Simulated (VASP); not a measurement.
Write the native input for VASP 6.6.1 that does the following.

* Task: single point
* Functional: LDA
* Potentials or basis: VASP PAW LDA potentials, release 64 (Cs_sv, Rb_sv)
* Cutoff: 500 eV
* k mesh: 6 × 6 × 4
* Occupations: fermi-dirac, width 0.1 eV
* Spin: no spin polarisation
* Dipole correction: no
* Further INCAR settings: ALGO = Normal; EDIFF = 1e-06; NBANDS = 16

The structure of CsRb lies in POSCAR:

```
CsRb
1.0
    3.0378640000     -4.2531530000      0.0000000000
    3.0378640000      4.2531530000      0.0000000000
    0.0000000000      0.0000000000      8.3899400000
Cs Rb
1 1
Direct
    0.0000000000      0.0000000000      0.0000000000
    0.5000000000      0.5000000000      0.5000000000
```

The input as run:

INCAR

```
SYSTEM = CsRb
PREC = Accurate
ENCUT = 500
EDIFF = 1E-6
ISMEAR = -1
SIGMA = 0.1
LREAL = .FALSE.
LASPH = .TRUE.
NELM = 120
ALGO = Normal
ISIF = 2
LWAVE = .FALSE.
LCHARG = .TRUE.
LELF = .TRUE.
LVHAR = .TRUE.
NBANDS = 16
GGA_COMPAT = .FALSE.
```

KPOINTS

```
Automatic mesh
0
G
  6 6 4
  0 0 0
```

Potentials or basis: VASP PAW LDA potentials, release 64 (Cs_sv, Rb_sv).

Run with:

```console
$ cat potpaw_LDA.64/Cs_sv/POTCAR potpaw_LDA.64/Rb_sv/POTCAR > POTCAR
$ mpirun -np 1 vasp_std > vasp.out
```

Results of the run:

```yaml
Pressure: -0.4 GPa
Band_gap_on_the_k_mesh: zero (bands 9 and 10 overlap by 1.64 eV)
```

Caveat: spin-orbit coupling is left out, which moves the levels of the heavy elements.

It took 82 s on 1 thread of Intel Xeon 8481C, on a shared host, peak memory 0.32 GiB.
